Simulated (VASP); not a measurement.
# Si (Im-3m) in VASP: single point with PBEsol

Aim: the single point of Si with PBEsol.

Everything below comes from runs of VASP 6.6.1. Logs are shortened: lines on timing, memory, paths and dates and some standing lists are left out, and cuts for length are marked.

### Step 1. The cell of the first run

The structure is cubic, space group Im-3m (No. 229). Conventional cell: a = 6.672 Å, b = 6.672 Å, c = 6.672 Å, α = 90.00°, β = 90.00°, γ = 90.00°. Within 3.1 Å of Si (site symmetry -4m2) lie 4 Si at 2.36 Å.

This isn't the form of Si at room conditions, which is diamond.

### Step 2. Single point, PBEsol

INCAR

```
ALGO = Normal ; EDIFF = 1E-6
ENCUT = 500 ; GGA = PS
GGA_COMPAT = False ; ISIF = 2
ISMEAR = 1 ; LASPH = True
LCHARG = False ; LREAL = False
LWAVE = False ; NBANDS = 21
NELM = 120 ; PREC = Accurate
SIGMA = 0.1
```

KPOINTS

```
k-points
0
Gamma
  5 5 5
```

POSCAR

```
Si
1.0
   -3.3360831900      3.3360831900      3.3360831900
    3.3360831900     -3.3360831900      3.3360831900
    3.3360831900      3.3360831900     -3.3360831900
Si
6
Direct
    0.7500000000      0.2500000000      0.5000000000
    0.7500000000      0.5000000000      0.2500000000
    0.5000000000      0.2500000000      0.7500000000
    0.2500000000      0.5000000000      0.7500000000
    0.2500000000      0.7500000000      0.5000000000
    0.5000000000      0.7500000000      0.2500000000
```

Potentials or basis: VASP PAW PBE potentials, release 64 (Si).

Started as:

```bash
$ cat potpaw_PBE.64/Si/POTCAR > POTCAR
$ mpirun -np 1 vasp_std > vasp.out
```

OUTCAR:

```text
EDIFF = 1E-6
   ENCUT = 500
   GGA = PS
   ISIF = 2
   ISMEAR = 1
   LASPH = True
   LREAL = False
   NELM = 120
   PREC = Accurate

 ion  position               nearest neighbor table
   1  0.750  0.250  0.500-   2 2.36   3 2.36   4 2.36   6 2.36
   2  0.750  0.500  0.250-   1 2.36   5 2.36   6 2.36   3 2.36
   3  0.500  0.250  0.750-   1 2.36   2 2.36   4 2.36   5 2.36
   4  0.250  0.500  0.750-   3 2.36   5 2.36   6 2.36   1 2.36
   5  0.250  0.750  0.500-   3 2.36   4 2.36   6 2.36   2 2.36
   6  0.500  0.750  0.250-   1 2.36   2 2.36   5 2.36   4 2.36

  LATTYP: Found a body centered cubic cell.
 ALAT       =     6.6721663800

  Lattice vectors:

 A1 = (  -3.3360831900,   3.3360831900,   3.3360831900)
 A2 = (   3.3360831900,  -3.3360831900,   3.3360831900)
 A3 = (   3.3360831900,   3.3360831900,  -3.3360831900)

Analysis of symmetry for initial positions (statically):
=====================================================================
 Subroutine PRICEL returns:
 Original cell was already a primitive cell.

 Routine SETGRP: Setting up the symmetry group for a
 body centered cubic supercell.

 Subroutine GETGRP returns: Found 48 space group operations
 (whereof 48 operations were pure point group operations)
 out of a pool of 48 trial point group operations.

The static configuration has the point symmetry O_h .

Analysis of symmetry for dynamics (positions and initial velocities):
=====================================================================
 Subroutine PRICEL returns:
 Original cell was already a primitive cell.

 Routine SETGRP: Setting up the symmetry group for a
 body centered cubic supercell.

 Subroutine GETGRP returns: Found 48 space group operations
 (whereof 48 operations were pure point group operations)
 out of a pool of 48 trial point group operations.

The dynamic configuration has the point symmetry O_h .

 Subroutine INISYM returns: Found 48 space group operations
 (whereof 48 operations are pure point group operations),
 and found     1 'primitive' translations

----------------------------------------------------------------------------------------

                                     Primitive cell

  volume of cell :     148.5151
[... 81 lines left out ...]
   NELM   =    120;   NELMIN=  2; NELMDL= -5     # of ELM steps
   EDIFF  = 0.1E-05   stopping-criterion for ELM
   LREAL  =      F    real-space projection
   EDIFFG = 0.1E-04   stopping-criterion for IOM
   NSW    =      0    number of steps for IOM
   IBRION =     -1    ionic relax: 0-MD 1-quasi-New 2-CG
   NFREE  =      0    steps in history (QN), initial steepest desc. (CG)
   ISIF   =      2    stress and relaxation
   ISYM   =      2    0-nonsym 1-usesym 2-fastsym
   POTIM  = 0.5000    time-step for ionic-motion
   TEBEG  =    0.0;   TEEND  =   0.0 temperature during run
   PSTRESS=    0.0 pullay stress
   NELECT =      24.0000    total number of electrons
   NUPDOWN=      -1.0000    fix difference up-down
   EMIN   =  10.00;   EMAX   =-10.00  energy-range for DOS
   EFERMI =   0.00;   METHOD = LEGACY
   ISMEAR =     1;   SIGMA  =   0.10  broadening in eV -4-tet -1-fermi 0-gaus
   EFERMI_NEDOS =   21; number of points for ismear=-14 and -15
   IALGO  =     38    algorithm
   IMIX   =      4    mixing-type and parameters
     AMIX     =   0.40;   BMIX     =  1.00
     AMIX_MAG =   1.60;   BMIX_MAG =  1.00
  volume/ion in A,a.u.               =      24.75       167.04
  Fermi-wavevector in a.u.,A,eV,Ry     =   0.891706  1.685080 10.818532  0.795140
  Thomas-Fermi vector in A             =   2.013561
   LORBIT       =      0    0 simple, 1 ext, 2 COOP (PROOUT), +10 PAW based schemes
   GGA     = PS    functional components
   LHFCALC =     F    Hartree Fock is set to
   AEXX    =    0.0000 exact exchange contribution
   IVDW    =     0    specifies the selected vdW correction
   LEPSILON=     F    determine dielectric tensor
   LRPA    =     F    only Hartree local field effects (RPA)
 non-spin polarized calculation
 Methfessel and Paxton  Order N= 1 SIGMA  =   0.10
  energy-cutoff  :      500.00
  volume of cell :      148.52
 maximum number of plane-waves:      3796
 NGX is ok and might be reduce to    42

 number of electron      24.0000003 magnetization

 Free energy of the ion-electron system (eV)
  ---------------------------------------------------
  ext. energy  EPLUGINS =         0.00000000
  ---------------------------------------------------
  free energy    TOTEN  =       -32.96763442 eV

  energy without entropy =      -32.96884751  energy(sigma->0) =      -32.96803878

 E-fermi :   3.9582     XC(G=0):  -8.2721

 val. band max:        3.8678671171   @ k =  -0.4000   0.4000   0.4000
 cond. band min:       4.1196932526   @ k =  -0.4000   0.4000   0.4000
 fundamental gap:      0.2518261356
 Fermi energy:         3.9581622936

 k-point     1 :       0.0000    0.0000    0.0000
  band No.  band energies     occupation
      1      -7.8318      2.00000
      2      -3.2940      2.00000
      3      -3.2940      2.00000
      4      -3.1439      2.00000
      5      -3.1439      2.00000
      6      -3.1439      2.00000
[... 229 lines left out ...]
     20       8.3596      0.00000
     21       8.3596      0.00000

------------------------ aborting loop because EDIFF is reached ----------------------------------------

  FORCE on cell =-STRESS in cart. coord.  units (eV):
  Direction    XX          YY          ZZ          XY          YZ          ZX
  --------------------------------------------------------------------------------------
  -------------------------------------------------------------------------------------
  Total        0.7043324      0.7043324      0.7043324      0.0000000     -0.0000000      0.0000000
  in kB        7.5983215      7.5983215      7.5983215      0.0000000     -0.0000000      0.0000000
  external PRESSURE =       7.5983215 kB  Pullay stress =       0.0000000 kB

 VOLUME and BASIS-vectors are now :
 -----------------------------------------------------------------------------
  energy-cutoff  :      500.00
  volume of cell :      148.52
      direct lattice vectors                 reciprocal lattice vectors
    -3.336083190  3.336083190  3.336083190     0.000000000  0.149876358  0.149876358
     3.336083190 -3.336083190  3.336083190     0.149876358  0.000000000  0.149876358
     3.336083190  3.336083190 -3.336083190     0.149876358  0.149876358  0.000000000

 POSITION                                       TOTAL-FORCE (eV/Angst)
 -----------------------------------------------------------------------------------
      0.00000      3.33608      1.66804         0.000000      0.000000      0.000000
      0.00000      1.66804      3.33608         0.000000      0.000000      0.000000
      1.66804      3.33608      0.00000         0.000000     -0.000000     -0.000000
      3.33608      1.66804      0.00000        -0.000000      0.000000     -0.000000
      3.33608      0.00000      1.66804         0.000000     -0.000000      0.000000
      1.66804      0.00000      3.33608         0.000000     -0.000000      0.000000
 -----------------------------------------------------------------------------------
    total drift:                                0.000000      0.000000      0.000000

  FREE ENERGIE OF THE ION-ELECTRON SYSTEM (eV)
  ---------------------------------------------------
  free  energy   TOTEN  =       -32.9676344219 eV

  energy  without entropy=      -32.9688475090  energy(sigma->0) =      -32.96803878
```

stdout:

```text
POSCAR found type information on POSCAR Si
 POSCAR found :  1 types and       6 ions
 scaLAPACK will be used
 -----------------------------------------------------------------------------
|                                                                             |
|                                                                             |
|     You enforced a specific xc type in the INCAR file but a different       |
|     I HOPE YOU KNOW WHAT YOU ARE DOING!                                     |
|                                                                             |
 -----------------------------------------------------------------------------

 LDA part: xc-table for (Slater+PW92), standard interpolation
 POSCAR, INCAR and KPOINTS ok, starting setup
 FFT: planning ... GRIDC
 FFT: planning ... GRID_SOFT
 FFT: planning ... GRID
 WAVECAR not read
 entering main loop
```

Wall time 13 s (1 thread of AMD EPYC 9R45 (Zen 5), shared host); peak memory 0.21 GiB.

Results:

| Item | Value |
| --- | --- |
| Free energy | -32.9676 eV |
| Pressure | 0.8 GPa |
| Band gap on the k mesh | 0.25 eV |

Levels at points of the mesh, in eV from the valence-band top:
```tsv
k point	band 10	band 11	band 12	band 13	band 14	band 15
(0.00, 0.00, 0.00)	-2.01	-2.01	-2.01	2.08	2.08	2.08
```

Caveat: the PAW data sets were made with another functional, which shifts forces and pressure a little; an odd mesh through Γ misses points on the zone boundary, where band edges can lie.
